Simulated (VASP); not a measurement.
# Sn4O7 (a cell with a defect): single point with PBE+D3(BJ)

The system is Sn4O7 (a cell with a defect).

```
Sn O
1.0
     3.23755    1.86920    4.29289
    -3.23755    1.86920    4.29289
     0.00000   -3.73840    4.29289
Sn O
4 7
Cartesian
  0.0000 0.0000 11.1373
  0.0000 -1.8692 6.8444
  -1.6188 0.9346 6.8444
  1.6188 0.9346 6.8444
  1.6188 -0.9346 5.8534
  0.0000 1.8692 5.8534
  0.0000 0.0000 7.8354
  0.0000 0.0000 1.5605
  0.2699 -2.0250 3.2121
  -1.6188 0.9346 3.5425
  1.6188 0.9346 3.5425
```

This cell differs from its parent crystal: atoms taken out, atom 9 moved 0.167 of the way to it and -0.000 Å across, host rigid.

```json
{"Program": "VASP 6.6.1", "Task": "single point", "Functional": "PBE", "Dispersion": "D3(BJ)", "Potentials or basis": "VASP PAW PBE potentials, release 64 (Sn_d, O)", "Cutoff": "520 eV", "k mesh": "6 × 6 × 6", "Occupations": "gaussian, width 0.05 eV", "Spin": "no spin polarisation", "Dipole correction": "no", "Charge": "2", "Further INCAR settings": "ALGO = Normal; EDIFF = 1e-06; NBANDS = 60; NELECT = 96.0"}
```

```
Largest force              : 6.263 eV/Å
Dispersion energy per atom : -0.200 eV
```

Forces in eV/Å, atoms in the order of the input:
```
Sn  -3.018 -5.478 -0.324
Sn   2.730 -1.576  1.605
Sn   3.235  5.353 -0.324
Sn  -0.168  0.097 -2.064
O   -0.396  0.269 -0.201
O    0.118 -0.068 -0.287
O   -0.548 -0.559 -0.311
O   -0.431  0.209 -0.201
O   -1.655  0.956  2.617
O    0.210  0.754 -0.311
O   -0.079  0.045 -0.198
```

Levels at points of the mesh, in eV from the Fermi level:
```tsv
k point	band 46	band 47	band 48	band 49	band 50	band 51
(0.00, 0.00, 0.00)	-0.59	-0.49	-0.44	0.04	3.27	3.72
(0.50, 0.00, 0.00)	-0.74	-0.55	-0.09	1.18	2.49	3.90
(0.00, 0.50, 0.00)	-0.60	-0.57	-0.10	1.09	2.57	4.06
(0.50, 0.50, 0.00)	-1.13	-0.67	-0.30	1.61	2.75	3.76
(0.50, 0.00, 0.50)	-0.95	-0.58	-0.30	1.57	2.72	3.87
(0.50, 0.50, 0.50)	-1.35	-1.27	-1.25	1.14	3.43	3.71
```

It took 7.3 min on 4 MPI ranks on Oxide Virtual Turin-like Processor, with other jobs on the host, peak memory 0.54 GiB a rank.

Caveat: the cell carries a net charge on a neutralising background, which shifts energy and pressure; the cell differs from its parent crystal (atoms taken out, atom 9 moved 0.167 of the way to it and -0.000 Å across, host rigid); the cell is charged against a uniform background, so pressure and absolute levels hang on convention; spin-orbit coupling is left out, which moves the levels of the heavy elements.
